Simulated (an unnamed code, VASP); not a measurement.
One calculation of TeWO, two programs

File INCAR:

```
SYSTEM = TeWO
PREC = Accurate
ENCUT = 520
EDIFF = 1E-7
ISMEAR = 0
SIGMA = 0.01
LREAL = .False.
LASPH = .True.
NELM = 80
ALGO = Normal
ISIF = 2
LWAVE = .False.
LCHARG = .False.
LDIPOL = .True.
IDIPOL = 3
DIPOL = 0.5 0.5 0.294
GGA = PE
NBANDS = 20
```

KPOINTS

```
regular mesh
0
Gamma
  12 12 1
  0 0 0
```

POSCAR

```
TeWO
1.0
    3.1729582905      0.0000000000      0.0000000000
   -1.5864791453      2.7478624847      0.0000000000
    0.0000000000      0.0000000000     30.6454919224
W O Te
1 1 1
Direct
    0.3333333333      0.6666666667      0.3033886497
    0.6666666667      0.3333333333      0.3381098447
    0.6666666667      0.3333333333      0.2395446316
```

Input for the unnamed code:

```yaml
crystal:
  lattice:
    - [3.1729582905, 0.0, 0.0]
    - [-1.5864791453, 2.7478624847, 0.0]
    - [0.0, 0.0, 30.6454919224]
  atoms:
    - { symbol: W, position: [0.3333333333, 0.6666666667, 0.3033886497] }
    - { symbol: O, position: [0.6666666667, 0.3333333333, 0.3381098447] }
    - { symbol: Te, position: [0.6666666667, 0.3333333333, 0.2395446316] }
  periodic: [true, true, false]
kpoints:
  mp_grid: { grid: [12, 12, 1] }
  band_path:
    path:
      - [0.0, 0.0, 0.0]
      - [0.5, 0.0, 0.0]
      - [0.3333333333, 0.3333333333, 0.0]
      - [0.0, 0.416667, 0.0]
      - [0.45, 0.1, 0.0]
    npoints: 1
hamiltonian:
  xc: pbe
scf:
  occupations: { method: fixed }
  n_extra_bands: 4
output:
  forces: true
  stress: true
  eigenvalues: true
```

Alike in both runs: task single point; functional PBE; k mesh 12 × 12 × 1; no spin polarisation.

|  | VASP | unnamed code |
| --- | --- | --- |
| version | VASP 6.6.1 | unnamed code |
| potentials or method | VASP PAW PBE potentials, release 64 (W_sv, O, Te) | plane waves, PAW |
| plane-wave cutoff (eV) | 520 | 420 |
| occupations | gaussian, width 0.01 eV | fixed |
| valence electrons in the cell | 26 | 36 |

```tsv
	VASP	unnamed code	unnamed code less VASP
gap on the k mesh at the Fermi level (eV)	0.73	0.73	-0.001
rms of the force components (eV/Å)	0.181	0.161	-0.0198
```

Atom by atom the forces differ by 0.042 eV/Å (rms over components). VASP's potentials hold 26 valence electrons a cell and the unnamed code's 36, so a difference there can come from the potentials and not from the codes.

Spin-orbit coupling is off throughout.

Cost of the runs:

|  | unnamed code | VASP |
| --- | --- | --- |
| wall time | 14 s | not given |
| run on | 2 threads | 1 core |
| processor | Arm Neoverse N1 | Intel Xeon 8259CL |
| launch command | `dft run input.yaml --threads 2 --pin off --max-ram 2764MiB --backend cpu --events-out ev --progress --plain --runs-dir out` | `mpirun -np 1 vasp_std > vasp.out` |

Each time is that of a single run on a shared host, so it is rough. A run may also have computed things that aren't shown. The unnamed code was a development build.
